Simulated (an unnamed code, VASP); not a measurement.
**MgTl: VASP beside the unnamed code**

Contents of INCAR:

```
PREC = Accurate
ENCUT = 520
EDIFF = 1E-6
ISMEAR = -1
SIGMA = 0.05
LREAL = F
LASPH = T
NELM = 100
ALGO = Normal
ISIF = 2
LWAVE = F
LCHARG = F
NBANDS = 14
```

File KPOINTS:

```
regular mesh
0
Gamma
  9 9 9
```

File POSCAR:

```
MgTl
1.0
    3.5986500000      0.0000000000      0.0000000000
    0.0000000000      3.5986500000      0.0000000000
    0.0000000000      0.0000000000      3.6350000000
Mg Tl
1 1
Direct
    0.0000000000      0.0000000000      0.0000000000
    0.5000000000      0.5000000000      0.5000000000
```

Input for the unnamed code:

```yaml
crystal:
  lattice:
    - [3.59865, 0.0, 0.0]
    - [0.0, 3.59865, 0.0]
    - [0.0, 0.0, 3.635]
  atoms:
    - { symbol: Mg, position: [0.0, 0.0, 0.0] }
    - { symbol: Tl, position: [0.5, 0.5, 0.5] }
kpoints:
  mp_grid: { grid: [9, 9, 9] }
  band_path:
    path:
      - [0.0, 0.0, 0.0]
      - [0.0, 0.5, 0.0]
      - [0.5, 0.5, 0.0]
      - [0.0, 0.0, 0.0]
      - [0.0, 0.0, 0.5]
      - [0.0, 0.5, 0.5]
      - [0.5, 0.5, 0.5]
      - [0.0, 0.0, 0.5]
      - [0.0, 0.5, 0.0]
    npoints: 5
scf:
  occupations: { method: fermi_dirac, width: 0.05 }
hamiltonian:
  xc: lda
  pseudopotentials: { kind: all_electron, lapw: { basis_error: 0.0005 } }
output:
  forces: true
  stress: true
  eigenvalues: true
```

Change from the starting cell: equal xx and yy strain of -1 %.

Alike in both runs: task single point; functional LDA; k mesh 9 × 9 × 9; occupations fermi-dirac, width 0.05 eV; no spin polarisation.

```csv
,VASP,unnamed code
version,VASP 6.6.1,unnamed code
potentials or method,"VASP PAW LDA potentials, release 64 (Mg, Tl_d), cutoff 520 eV","all-electron LAPW, scalar-relativistic"
```

The unnamed code gave:

* pressure (GPa): -1.7
* traceless stress, the component that is largest in VASP (GPa): 0.24

Question: Which values does VASP return?

Answer: Pressure (GPa): -2.0; traceless stress, the component that is largest in VASP (GPa): 0.24.

LDA's correlation is that of Perdew and Zunger in VASP and of Perdew and Wang (1992) in the unnamed code. The unnamed code ran all-electron here, and VASP with PAW potentials.

Neither program's run includes spin-orbit coupling.

How long it took:

|  | VASP | unnamed code |
| --- | --- | --- |
| wall time | not given | 21 s |
| run on | 1 core | 1 thread |
| processor | Intel Xeon Platinum 8259CL (Skylake/Cascade Lake) | Arm Neoverse V1 |
| launch command | `mpirun -np 1 vasp_std > vasp.out` | `dft run input.yaml --threads 1 --pin off --max-ram 3072MiB --backend cpu --events-out ev --progress --plain --runs-dir out` |

Each run was timed once on a shared host, so it is rough. A time includes anything else that the run computed. The unnamed code was a development build.
